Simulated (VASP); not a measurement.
# SiSn7 (P-43m) in VASP: a series of runs

SiSn7 is run at these levels: PBE; tasks: single point.

All numbers are computed with VASP 6.6.1; they aren't measurements. Logs are shortened: lines on timing, memory, paths and dates and some standing lists are left out, and cuts for length are marked.

## 1. The cell of the first run

Symmetry: P-43m, No. 215, cubic system. The conventional cell has a = 6.506 Å, b = 6.506 Å, c = 6.506 Å, α = 90.00°, β = 90.00°, γ = 90.00°. Si (site symmetry -43m) has 4 Sn at 2.69 Å within 3.5 Å. Within 3.5 Å of Sn (site symmetry 3m) lie 1 Si at 2.69 Å and 3 Sn at 2.86 Å. Sn (site symmetry -42m) has 4 Sn at 2.86 Å within 3.8 Å.

The cell was generated, and may not be a known phase.

## 2. Single point, PBE

INCAR

```
SYSTEM = SiSn7
  PREC = Accurate
  ENCUT = 520
  EDIFF = 1E-6
  ISMEAR = 0
  SIGMA = 0.1
  LREAL = .FALSE.
  LASPH = .TRUE.
  NELM = 60
  ALGO = Fast
  ISIF = 2
  LWAVE = .FALSE.
  LCHARG = .TRUE.
  GGA = PE
  LELF = .TRUE.
  LVHAR = .TRUE.
  NBANDS = 61
```

KPOINTS

```
regular mesh
0
G
  6 6 6
  0 0 0
```

POSCAR

```
SiSn7
1.0
    6.5062465129      0.0000000000      0.0000000000
    0.0000000000      6.5062465129      0.0000000000
    0.0000000000      0.0000000000      6.5062465129
Si Sn
1 7
Direct
    0.0000000000      0.0000000000      0.0000000000
    0.2385745826      0.2385745826      0.2385745826
    0.0000000000      0.5000000000      0.5000000000
    0.5000000000      0.5000000000      0.0000000000
    0.5000000000      0.0000000000      0.5000000000
    0.7614254174      0.2385745826      0.7614254174
    0.7614254174      0.7614254174      0.2385745826
    0.2385745826      0.7614254174      0.7614254174
```

Potentials or basis: VASP PAW PBE potentials, release 64 (Si, Sn_d).

Launch:

```
$ cat potpaw_PBE.64/Si/POTCAR potpaw_PBE.64/Sn_d/POTCAR > POTCAR
$ mpirun -np 1 vasp_std > vasp.out
```

OUTCAR:

```text
SYSTEM = SiSn7
   PREC = Accurate
   ENCUT = 520
   EDIFF = 1E-6
   ISMEAR = 0
   LREAL = .FALSE.
   LASPH = .TRUE.
   NELM = 60
   ISIF = 2
   GGA = PE

 ion  position               nearest neighbor table
   1  0.000  0.000  0.000-   2 2.69   6 2.69   7 2.69   8 2.69
   2  0.239  0.239  0.239-   1 2.69   3 2.86   5 2.86   4 2.86
   3  0.000  0.500  0.500-   2 2.86   6 2.86   7 2.86   8 2.86
   4  0.500  0.500  0.000-   2 2.86   6 2.86   7 2.86   8 2.86
   5  0.500  0.000  0.500-   2 2.86   6 2.86   7 2.86   8 2.86
   6  0.761  0.239  0.761-   1 2.69   3 2.86   5 2.86   4 2.86
   7  0.761  0.761  0.239-   1 2.69   3 2.86   5 2.86   4 2.86
   8  0.239  0.761  0.761-   1 2.69   3 2.86   5 2.86   4 2.86

  LATTYP: Found a simple cubic cell.
 ALAT       =     6.5062465129

  Lattice vectors:

 A1 = (   6.5062465129,   0.0000000000,   0.0000000000)
 A2 = (   0.0000000000,   6.5062465129,   0.0000000000)
 A3 = (   0.0000000000,   0.0000000000,   6.5062465129)

Analysis of symmetry for initial positions (statically):
=====================================================================
 Subroutine PRICEL returns:
 Original cell was already a primitive cell.

 Routine SETGRP: Setting up the symmetry group for a
 simple cubic supercell.

 Subroutine GETGRP returns: Found 24 space group operations
 (whereof 24 operations were pure point group operations)
 out of a pool of 48 trial point group operations.

The static configuration has the point symmetry T_d .

Analysis of symmetry for dynamics (positions and initial velocities):
=====================================================================
 Subroutine PRICEL returns:
 Original cell was already a primitive cell.

 Routine SETGRP: Setting up the symmetry group for a
 simple cubic supercell.

 Subroutine GETGRP returns: Found 24 space group operations
 (whereof 24 operations were pure point group operations)
 out of a pool of 48 trial point group operations.

The dynamic configuration has the point symmetry T_d .

 Subroutine INISYM returns: Found 24 space group operations
 (whereof 24 operations are pure point group operations),
 and found     1 'primitive' translations

----------------------------------------------------------------------------------------

                                     Primitive cell

  volume of cell :     275.4175

  direct lattice vectors                    reciprocal lattice vectors
     6.506246513  0.000000000  0.000000000     0.153698449  0.000000000  0.000000000
     0.000000000  6.506246513  0.000000000     0.000000000  0.153698449  0.000000000
     0.000000000  0.000000000  6.506246513     0.000000000  0.000000000  0.153698449

  length of vectors
     6.506246513  6.506246513  6.506246513     0.153698449  0.153698449  0.153698449

  position of ions in fractional coordinates (direct lattice)
     0.000000000  0.000000000  0.000000000
     0.238574583  0.238574583  0.238574583
     0.000000000  0.500000000  0.500000000
     0.500000000  0.500000000  0.000000000
     0.500000000  0.000000000  0.500000000
     0.761425417  0.238574583  0.761425417
     0.761425417  0.761425417  0.238574583
     0.238574583  0.761425417  0.761425417

  ion indices of the primitive-cell ions
   primitive index   ion index
                 1           1
                 2           2
                 3           3
                 4           4
                 5           5
                 6           6
                 7           7
                 8           8

----------------------------------------------------------------------------------------

 KPOINTS: regular mesh

Automatic generation of k-mesh.
 Grid dimensions read from file:
 generate k-points for:    6    6    6

 Generating k-lattice:

  Cartesian coordinates                     Fractional coordinates (reciprocal lattice)
     0.025616408  0.000000000  0.000000000     0.166666667  0.000000000  0.000000000
     0.000000000  0.025616408  0.000000000     0.000000000  0.166666667  0.000000000
     0.000000000  0.000000000  0.025616408     0.000000000  0.000000000  0.166666667

  Length of vectors
     0.025616408  0.025616408  0.025616408

  Shift w.r.t. Gamma in fractional coordinates (k-lattice)
     0.000000000  0.000000000  0.000000000

 Subroutine IBZKPT returns following result:
 ===========================================

 Found     20 irreducible k-points:

 Following reciprocal coordinates:
            Coordinates               Weight
  0.000000  0.000000  0.000000      1.000000
  0.166667  0.000000  0.000000      6.000000
  0.333333  0.000000  0.000000      6.000000
  0.500000  0.000000  0.000000      3.000000
  0.166667  0.166667  0.000000     12.000000
  0.333333  0.166667  0.000000     24.000000
[... 12 lines left out ...]
  0.500000  0.500000  0.333333      6.000000
  0.500000  0.500000  0.500000      1.000000
   k-points           NKPTS =     20   k-points in BZ     NKDIM =     20   number of bands    NBANDS=     61
   number of dos      NEDOS =    301   number of ions     NIONS =      8
   total plane-waves  NPLWV = 110592
   dimension x,y,z NGX =    48 NGY =   48 NGZ =   48
   dimension x,y,z NGXF=    96 NGYF=   96 NGZF=   96
   ions per type =               1   7
   NGX,Y,Z   is equivalent  to a cutoff of  12.26, 12.26, 12.26 a.u.
   NGXF,Y,Z  is equivalent  to a cutoff of  24.53, 24.53, 24.53 a.u.
 SYSTEM =  SiSn7
   PREC   = accura    normal or accurate (medium, high low for compatibility)
   ISTART =      0    job   : 0-new  1-cont  2-samecut
   ICHARG =      2    charge: 1-file 2-atom 10-const
   ISPIN  =      1    spin polarized calculation?
   LNONCOLLINEAR =      F non collinear calculations
   LSORBIT =      F    spin-orbit coupling
   LASPH  =      T    aspherical Exc in radial PAW
   ENCUT  =  520.0 eV  38.22 Ry    6.18 a.u.  12.10 12.10 12.10*2*pi/ulx,y,z
   NELM   =     60;   NELMIN=  2; NELMDL= -5     # of ELM steps
   EDIFF  = 0.1E-05   stopping-criterion for ELM
   LREAL  =      F    real-space projection
   EDIFFG = 0.1E-04   stopping-criterion for IOM
   NSW    =      0    number of steps for IOM
   IBRION =     -1    ionic relax: 0-MD 1-quasi-New 2-CG
   NFREE  =      0    steps in history (QN), initial steepest desc. (CG)
   ISIF   =      2    stress and relaxation
   ISYM   =      2    0-nonsym 1-usesym 2-fastsym
   POTIM  = 0.5000    time-step for ionic-motion
   TEBEG  =    0.0;   TEEND  =   0.0 temperature during run
   PSTRESS=    0.0 pullay stress
   NELECT =     102.0000    total number of electrons
   NUPDOWN=      -1.0000    fix difference up-down
   EMIN   =  10.00;   EMAX   =-10.00  energy-range for DOS
   EFERMI =   0.00;   METHOD = LEGACY
   ISMEAR =     0;   SIGMA  =   0.10  broadening in eV -4-tet -1-fermi 0-gaus
   EFERMI_NEDOS =   21; number of points for ismear=-14 and -15
   IALGO  =     68    algorithm
   IMIX   =      4    mixing-type and parameters
     AMIX     =   0.40;   BMIX     =  1.00
     AMIX_MAG =   1.60;   BMIX_MAG =  1.00
  volume/ion in A,a.u.               =      34.43       232.33
  Fermi-wavevector in a.u.,A,eV,Ry     =   1.175649  2.221655 18.805303  1.382151
  Thomas-Fermi vector in A             =   2.312026
   LORBIT       =      0    0 simple, 1 ext, 2 COOP (PROOUT), +10 PAW based schemes
   GGA     = PE    functional components
   LHFCALC =     F    Hartree Fock is set to
   AEXX    =    0.0000 exact exchange contribution
   IVDW    =     0    specifies the selected vdW correction
   LEPSILON=     F    determine dielectric tensor
   LRPA    =     F    only Hartree local field effects (RPA)
 non-spin polarized calculation
 RMM-DIIS sequential band-by-band and
 Gauss-broadening in eV      SIGMA  =   0.10
  energy-cutoff  :      520.00
  volume of cell :      275.42
 maximum number of plane-waves:      7464
   NGX = 25   NGY = 25   NGZ = 25

 number of electron     102.0000015 magnetization

 Free energy of the ion-electron system (eV)
  ---------------------------------------------------
  ext. energy  EPLUGINS =         0.00000000
  ---------------------------------------------------
  free energy    TOTEN  =       -31.85772778 eV

  energy without entropy =      -31.85306436  energy(sigma->0) =      -31.85539607

 E-fermi :   5.0632     XC(G=0):  -8.6725

 val. band max:        5.0478341414   @ k =   0.5000   0.5000   0.5000
 cond. band min:       5.1347362822   @ k =   0.0000   0.0000   0.0000
 fundamental gap:      0.0869021408
 Fermi energy:         5.0632200855

 k-point     1 :       0.0000    0.0000    0.0000
  band No.  band energies     occupation
      1     -16.5296      2.00000
      2     -16.5296      2.00000
      3     -16.5296      2.00000
      4     -16.5236      2.00000
      5     -16.5236      2.00000
      6     -16.5236      2.00000
[... 53 lines left out ...]
     60       7.2853      0.00000
     61       7.2853      0.00000

 k-point     2 :       0.1667    0.0000    0.0000
  band No.  band energies     occupation
      1     -16.5328      2.00000
      2     -16.5328      2.00000
      3     -16.5322      2.00000
      4     -16.5253      2.00000
      5     -16.5231      2.00000
      6     -16.5231      2.00000
[... 53 lines left out ...]
     60       7.7477      0.00000
     61       7.7477      0.00000

 k-point     3 :       0.3333    0.0000    0.0000
  band No.  band energies     occupation
      1     -16.5379      2.00000
      2     -16.5379      2.00000
      3     -16.5369      2.00000
      4     -16.5280      2.00000
      5     -16.5229      2.00000
      6     -16.5229      2.00000
[... 1077 lines left out ...]
     60       8.3356      0.00000
     61       8.5384      0.00000

 k-point    20 :       0.5000    0.5000    0.5000
  band No.  band energies     occupation
      1     -16.5337      2.00000
      2     -16.5337      2.00000
      3     -16.5224      2.00000
      4     -16.5224      2.00000
      5     -16.5224      2.00000
      6     -16.4744      2.00000
[... 53 lines left out ...]
     60       8.4468      0.00000
     61       8.5000      0.00000

------------------------ aborting loop because EDIFF is reached ----------------------------------------

  FORCE on cell =-STRESS in cart. coord.  units (eV):
  Direction    XX          YY          ZZ          XY          YZ          ZX
  --------------------------------------------------------------------------------------
  -------------------------------------------------------------------------------------
  Total       -0.0995469     -0.0995469     -0.0995469     -0.0000000      0.0000000      0.0000000
  in kB       -0.5790909     -0.5790909     -0.5790909     -0.0000000      0.0000000      0.0000000
  external PRESSURE =      -0.5790909 kB  Pullay stress =       0.0000000 kB

 VOLUME and BASIS-vectors are now :
 -----------------------------------------------------------------------------
  energy-cutoff  :      520.00
  volume of cell :      275.42
      direct lattice vectors                 reciprocal lattice vectors
     6.506246513  0.000000000  0.000000000     0.153698449  0.000000000  0.000000000
     0.000000000  6.506246513  0.000000000     0.000000000  0.153698449  0.000000000
     0.000000000  0.000000000  6.506246513     0.000000000  0.000000000  0.153698449

 POSITION                                       TOTAL-FORCE (eV/Angst)
 -----------------------------------------------------------------------------------
      0.00000      0.00000      0.00000        -0.000000      0.000000     -0.000000
      1.55223      1.55223      1.55223        -0.000120     -0.000120     -0.000120
      0.00000      3.25312      3.25312        -0.000000      0.000000     -0.000000
      3.25312      3.25312      0.00000        -0.000000      0.000000     -0.000000
      3.25312      0.00000      3.25312        -0.000000      0.000000     -0.000000
      4.95402      1.55223      4.95402         0.000120     -0.000120      0.000120
      4.95402      4.95402      1.55223         0.000120      0.000120     -0.000120
      1.55223      4.95402      4.95402        -0.000120      0.000120      0.000120
 -----------------------------------------------------------------------------------
    total drift:                                0.000000      0.000000      0.000000

  FREE ENERGIE OF THE ION-ELECTRON SYSTEM (eV)
  ---------------------------------------------------
  free  energy   TOTEN  =       -31.8577277790 eV

  energy  without entropy=      -31.8530643557  energy(sigma->0) =      -31.85539607
```

It took 3.3 min on 1 thread of Intel Xeon Platinum 8488C (Sapphire Rapids), shared host; peak memory 0.45 GiB.

What came out:

```
Free energy            : -31.8577 eV
Pressure               : -0.1 GPa
Band gap on the k mesh : zero (bands 51 and 52 overlap by 0.30 eV)
```

Levels at points of the mesh, in eV from the Fermi level:
```tsv
k point	band 49	band 50	band 51	band 52	band 53	band 54
(0.00, 0.00, 0.00)	-0.87	0.07	0.07	0.07	0.65	0.65
(0.50, 0.00, 0.00)	-1.69	-1.29	-1.29	0.91	1.08	2.02
(0.50, 0.50, 0.00)	-1.33	-1.08	-0.76	1.20	1.32	1.74
(0.50, 0.50, 0.50)	-0.94	-0.75	-0.75	-0.23	-0.02	-0.02
```

Caveat: semilocal functionals underestimate gaps, and a narrow one can read as zero; spin-orbit coupling is left out, which moves the levels of the heavy elements.

## 3. Single point, PBE

INCAR

```
ALGO     = Fast           # electronic algorithm
EDIFF    = 1E-6           # SCF threshold, eV
ENCUT    = 520            # plane-wave cutoff, eV
GGA      = PE             # functional
ISIF     = 2              # what is computed and relaxed
ISMEAR   = 0              # smearing method
LASPH    = True           # aspherical terms in the spheres
LCHARG   = False          # write CHGCAR
LREAL    = False          # projectors in reciprocal space
LWAVE    = False          # write WAVECAR
NBANDS   = 61             # bands
NELM     = 80             # most SCF steps
PREC     = Accurate       # precision mode
SIGMA    = 0.1            # smearing width, eV
```

KPOINTS

```
k-points
0
Gamma
  6 6 6
```

POSCAR is that of step 2.

Potentials or basis: VASP PAW PBE potentials, release 64 (Si, Sn_d).

Launch:

```
$ cat potpaw_PBE.64/Si/POTCAR potpaw_PBE.64/Sn_d/POTCAR > POTCAR
$ mpirun -np 1 vasp_std > vasp.out
```

Wall time 3.7 min (1 thread of Intel Xeon Platinum 8488C (Sapphire Rapids), shared host); peak memory 0.43 GiB.

The run converged. Its results:

```yaml
Free_energy: -31.8577 eV
Pressure: -0.1 GPa
Band_gap_on_the_k_mesh: zero (bands 51 and 52 overlap by 0.30 eV)
```

Levels at points of the mesh, in eV from the Fermi level:
```tsv
k point	band 47	band 48	band 49	band 50	band 51	band 52	band 53	band 54	band 55	band 56
(0.00, 0.00, 0.00)	-2.23	-2.23	-0.87	0.07	0.07	0.07	0.65	0.65	0.85	0.85
(0.50, 0.00, 0.00)	-2.84	-1.69	-1.69	-1.29	-1.29	0.91	1.08	2.02	2.13	3.18
(0.50, 0.50, 0.00)	-2.70	-1.33	-1.33	-1.08	-0.76	1.20	1.32	1.74	1.74	3.54
(0.50, 0.50, 0.50)	-0.94	-0.94	-0.94	-0.75	-0.75	-0.23	-0.02	-0.02	-0.02	2.88
```

Caveat: semilocal functionals underestimate gaps, and a narrow one can read as zero; spin-orbit coupling is left out, which moves the levels of the heavy elements.

The gap in the log of VASP goes by the Fermi energy; the results here count the filled bands.